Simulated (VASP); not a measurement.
# Zr3SiO8 (P-43m) in VASP: notebook, part 2 of 2

VASP 6.6.1.

## 3. Relaxation of cell and atoms, PBE

File INCAR:

```
ALGO     = Normal         # electronic algorithm
EDIFF    = 1E-6           # SCF threshold, eV
EDIFFG   = -0.001         # ionic threshold
ENCUT    = 600            # plane-wave cutoff, eV
GGA      = PE             # functional
IBRION   = 2              # ionic algorithm
ISIF     = 3              # what is computed and relaxed
ISMEAR   = 0              # smearing method
LASPH    = T              # aspherical terms in the spheres
LCHARG   = F              # write CHGCAR
LREAL    = F              # projectors in reciprocal space
LWAVE    = F              # write WAVECAR
NELM     = 100            # most SCF steps
NSW      = 80             # ionic steps
PREC     = Accurate       # precision mode
SIGMA    = 0.01           # smearing width, eV
```

File KPOINTS:

```
k-points
0
Gamma
  6 6 6
```

File POSCAR:

```
Zr3SiO8
1.0
    5.0589370722      0.0000000000      0.0000000000
    0.0000000000      5.0589370722      0.0000000000
    0.0000000000      0.0000000000      5.0589370722
Zr Si O
3 1 8
Direct
    0.5000000000      0.0000000000      0.0000000000
    0.0000000000      0.5000000000      0.0000000000
    0.0000000000      0.0000000000      0.5000000000
    0.5000000000      0.5000000000      0.5000000000
    0.8048808206      0.1951191794      0.1951191794
    0.1951191794      0.8048808206      0.1951191794
    0.6924704866      0.3075295134      0.6924704866
    0.3075295134      0.6924704866      0.6924704866
    0.6924704866      0.6924704866      0.3075295134
    0.3075295134      0.3075295134      0.3075295134
    0.8048808206      0.8048808206      0.8048808206
    0.1951191794      0.1951191794      0.8048808206
```

Potentials or basis: VASP PAW PBE potentials, release 64 (Zr_sv, Si, O).

Command:

```bash
> cat potpaw_PBE.64/Zr_sv/POTCAR potpaw_PBE.64/Si/POTCAR potpaw_PBE.64/O/POTCAR > POTCAR
> mpirun -np 1 vasp_std > vasp.out
```

OUTCAR:

```text
EDIFF = 1E-6
   EDIFFG = -0.001
   ENCUT = 600
   GGA = PE
   IBRION = 2
   ISIF = 3
   ISMEAR = 0
   LASPH = T
   LREAL = F
   NELM = 100
   NSW = 80
   PREC = Accurate

 ion  position               nearest neighbor table
   1  0.500  0.000  0.000-   5 2.08   6 2.08  11 2.08  12 2.08   9 2.41  10 2.41   7 2.41   8 2.41
                             2 3.58   3 3.58   3 3.58   2 3.58   2 3.58   3 3.58   3 3.58   2 3.58
   2  0.000  0.500  0.000-   5 2.08   6 2.08  11 2.08  12 2.08   9 2.41  10 2.41   7 2.41   8 2.41
                             1 3.58   3 3.58   3 3.58   1 3.58   3 3.58   3 3.58   1 3.58   1 3.58
   3  0.000  0.000  0.500-   5 2.08   6 2.08  11 2.08  12 2.08   9 2.41  10 2.41   7 2.41   8 2.41
                             1 3.58   2 3.58   1 3.58   2 3.58   2 3.58   2 3.58   1 3.58   1 3.58
   4  0.500  0.500  0.500-   7 1.69   8 1.69   9 1.69  10 1.69
   5  0.805  0.195  0.195-   1 2.08   2 2.08   3 2.08
   6  0.195  0.805  0.195-   1 2.08   2 2.08   3 2.08
   7  0.692  0.308  0.692-   4 1.69   2 2.41   3 2.41   1 2.41
   8  0.308  0.692  0.692-   4 1.69   2 2.41   3 2.41   1 2.41
   9  0.692  0.692  0.308-   4 1.69   2 2.41   3 2.41   1 2.41
  10  0.308  0.308  0.308-   4 1.69   2 2.41   3 2.41   1 2.41
  11  0.805  0.805  0.805-   1 2.08   2 2.08   3 2.08
  12  0.195  0.195  0.805-   1 2.08   2 2.08   3 2.08

  LATTYP: Found a simple cubic cell.
 ALAT       =     5.0589370722

  Lattice vectors:

 A1 = (   5.0589370722,   0.0000000000,   0.0000000000)
 A2 = (   0.0000000000,   5.0589370722,   0.0000000000)
 A3 = (   0.0000000000,   0.0000000000,   5.0589370722)

Analysis of symmetry for initial positions (statically):
=====================================================================
 Subroutine PRICEL returns:
 Original cell was already a primitive cell.

 Routine SETGRP: Setting up the symmetry group for a
 simple cubic supercell.

 Subroutine GETGRP returns: Found 24 space group operations
 (whereof 24 operations were pure point group operations)
 out of a pool of 48 trial point group operations.

The static configuration has the point symmetry T_d .

Analysis of symmetry for dynamics (positions and initial velocities):
=====================================================================
 Subroutine PRICEL returns:
 Original cell was already a primitive cell.
[... 137 lines left out ...]
   EFERMI =   0.00;   METHOD = LEGACY
   ISMEAR =     0;   SIGMA  =   0.01  broadening in eV -4-tet -1-fermi 0-gaus
   EFERMI_NEDOS =   21; number of points for ismear=-14 and -15
   IALGO  =     38    algorithm
   IMIX   =      4    mixing-type and parameters
     AMIX     =   0.40;   BMIX     =  1.00
     AMIX_MAG =   1.60;   BMIX_MAG =  1.00
  volume/ion in A,a.u.               =      10.79        72.81
  Fermi-wavevector in a.u.,A,eV,Ry     =   1.439383  2.720040 28.188879  2.071824
  Thomas-Fermi vector in A             =   2.558245
   LORBIT       =      0    0 simple, 1 ext, 2 COOP (PROOUT), +10 PAW based schemes
   GGA     = PE    functional components
   LHFCALC =     F    Hartree Fock is set to
   AEXX    =    0.0000 exact exchange contribution
   IVDW    =     0    specifies the selected vdW correction
   LEPSILON=     F    determine dielectric tensor
   LRPA    =     F    only Hartree local field effects (RPA)
 conjugate gradient relaxation of ions
 non-spin polarized calculation
 Gauss-broadening in eV      SIGMA  =   0.01
  energy-cutoff  :      600.00
  volume of cell :      129.47
 maximum number of plane-waves:      4385
   NGX = 21   NGY = 21   NGZ = 21

--------------------------------------- Ionic step        1  -------------------------------------------

 number of electron      87.9999985 magnetization

 Free energy of the ion-electron system (eV)
  ---------------------------------------------------
  ext. energy  EPLUGINS =         0.00000000
  ---------------------------------------------------
  free energy    TOTEN  =      -109.46995469 eV

  energy without entropy =     -109.46995469  energy(sigma->0) =     -109.46995469

------------------------ aborting loop because EDIFF is reached ----------------------------------------

  FORCE on cell =-STRESS in cart. coord.  units (eV):
  Direction    XX          YY          ZZ          XY          YZ          ZX
  --------------------------------------------------------------------------------------
  -------------------------------------------------------------------------------------
  Total        0.0185772      0.0185772      0.0185772      0.0000000      0.0000000     -0.0000000
  in kB        0.2298864      0.2298864      0.2298864      0.0000000      0.0000000     -0.0000000
  external PRESSURE =       0.2298864 kB  Pullay stress =       0.0000000 kB
[... 263 lines left out ...]
--------------------------------------- Ionic step        7  -------------------------------------------

 number of electron      87.9999985 magnetization

 Free energy of the ion-electron system (eV)
  ---------------------------------------------------
  ext. energy  EPLUGINS =         0.00000000
  ---------------------------------------------------
  free energy    TOTEN  =      -109.47006628 eV

  energy without entropy =     -109.47006628  energy(sigma->0) =     -109.47006628

 E-fermi :   6.3199     XC(G=0): -11.5645

 val. band max:        6.2543248255   @ k =   0.5000   0.0000   0.0000
 cond. band min:      10.1039678264   @ k =   0.0000   0.0000   0.0000
 fundamental gap:      3.8496430009
 Fermi energy:         6.3198754300

 k-point     1 :       0.0000    0.0000    0.0000
  band No.  band energies     occupation
      1     -41.5249      2.00000
      2     -41.4732      2.00000
      3     -41.4732      2.00000
      4     -19.9950      2.00000
      5     -19.9950      2.00000
      6     -19.9950      2.00000
[... 1128 lines left out ...]
  FREE ENERGIE OF THE ION-ELECTRON SYSTEM (eV)
  ---------------------------------------------------
  free  energy   TOTEN  =      -109.4700662763 eV

  energy  without entropy=     -109.4700662763  energy(sigma->0) =     -109.47006628

 reached required accuracy - stopping structural energy minimisation
```

OSZICAR:

```text
N       E                     dE             d eps       ncg     rms          rms(c)
DAV:   1     0.890453815006E+03    0.89045E+03   -0.54385E+04  2080   0.192E+03
DAV:   2    -0.617424404647E+02   -0.95220E+03   -0.93414E+03  2600   0.488E+02
DAV:   3    -0.126705038789E+03   -0.64963E+02   -0.64796E+02  2712   0.126E+02
[... 43 lines left out ...]
DAV:   3    -0.109470066920E+03    0.32528E-05   -0.99457E-06  2648   0.192E-02    0.361E-03
DAV:   4    -0.109470066436E+03    0.48370E-06   -0.17721E-06  1596   0.637E-03
   6 F= -.10947007E+03 E0= -.10947007E+03  d E =-.770392E-05
       N       E                     dE             d eps       ncg     rms          rms(c)
DAV:   1    -0.109470066816E+03    0.10317E-06   -0.26533E-04  2308   0.807E-02    0.101E-02
DAV:   2    -0.109470066276E+03    0.54009E-06   -0.55318E-06  2072   0.110E-02
   7 F= -.10947007E+03 E0= -.10947007E+03  d E =-.754437E-05
```

CONTCAR:

```text
Zr3SiO8
   1.00000000000000
     5.0586620212061097    0.0000000000000000   -0.0000000000000000
     0.0000000000000000    5.0586620212061097   -0.0000000000000000
     0.0000000000000000    0.0000000000000000    5.0586620212061097
  Zr              Si              O
     3     1     8
Direct
     0.5000000000000000    0.0000000000000000    0.0000000000000000
     0.0000000000000000    0.5000000000000000    0.0000000000000000
     0.0000000000000000    0.0000000000000000    0.5000000000000000
     0.5000000000000000    0.5000000000000000    0.5000000000000000
     0.8047026195404896    0.1952973804595104    0.1952973804595104
     0.1952973804595104    0.8047026195404896    0.1952973804595104
     0.6926108475593160    0.3073891524406841    0.6926108475593160
     0.3073891524406841    0.6926108475593160    0.6926108475593160
     0.6926108475593160    0.6926108475593160    0.3073891524406841
     0.3073891524406841    0.3073891524406841    0.3073891524406841
     0.8047026195404896    0.8047026195404896    0.8047026195404896
     0.1952973804595104    0.1952973804595104    0.8047026195404896

  0.00000000E+00  0.00000000E+00  0.00000000E+00
  0.00000000E+00  0.00000000E+00  0.00000000E+00
  0.00000000E+00  0.00000000E+00  0.00000000E+00
  0.00000000E+00  0.00000000E+00  0.00000000E+00
  0.00000000E+00  0.00000000E+00  0.00000000E+00
  0.00000000E+00  0.00000000E+00  0.00000000E+00
  0.00000000E+00  0.00000000E+00  0.00000000E+00
  0.00000000E+00  0.00000000E+00  0.00000000E+00
  0.00000000E+00  0.00000000E+00  0.00000000E+00
  0.00000000E+00  0.00000000E+00  0.00000000E+00
  0.00000000E+00  0.00000000E+00  0.00000000E+00
  0.00000000E+00  0.00000000E+00  0.00000000E+00
```

Run time: 9.5 min. Hardware: 1 thread of Oxide Virtual Turin-like, shared host; peak memory 0.3 GiB.

Results:

```
Free energy                           : -109.4701 eV
Relaxed volume                        : 10.79 Å³/atom
Relaxed cell                          : a = 5.059 Å, b = 5.059 Å, c = 5.059 Å, α = 90.00°, β = 90.00°, γ = 90.00°
Space group after relaxing (to 0.1 Å) : P-43m (No. 215)
Energy gained by relaxing             : 0.0 meV/atom
Ionic steps                           : 7
Pressure after relaxing               : 0.0 GPa
Band gap on the k mesh                : 3.85 eV (least direct gap 3.89 eV)
```

Step by step:
| step | energy change (eV) | largest force (eV/Å) | pressure (GPa) | volume (Å³) |
| --- | --- | --- | --- | --- |
| 1 | 0.0000 | 0.0317 | 0.02 | 129.47 |
| 2 | -0.0001 | 0.0172 | -0.09 | 129.50 |
| 3 | -0.0001 | 0.0124 | -0.06 | 129.49 |
| 4 | -0.0001 | 0.0055 | 0.04 | 129.43 |
| 5 | -0.0001 | 0.0058 | 0.04 | 129.43 |
| 6 | -0.0001 | 0.0020 | 0.00 | 129.46 |
| 7 | -0.0001 | 0.0006 | -0.01 | 129.45 |

Final structure:
```
CELL_PARAMETERS angstrom
5.05866 0.00000 0.00000
0.00000 5.05866 0.00000
0.00000 0.00000 5.05866
ATOMIC_POSITIONS crystal
Zr 0.50000 0.00000 0.00000
Zr 0.00000 0.50000 0.00000
Zr 0.00000 0.00000 0.50000
Si 0.50000 0.50000 0.50000
O 0.80470 0.19530 0.19530
O 0.19530 0.80470 0.19530
O 0.69261 0.30739 0.69261
O 0.30739 0.69261 0.69261
O 0.69261 0.69261 0.30739
O 0.30739 0.30739 0.30739
O 0.80470 0.80470 0.80470
O 0.19530 0.19530 0.80470
```

A k mesh can miss the band edges.
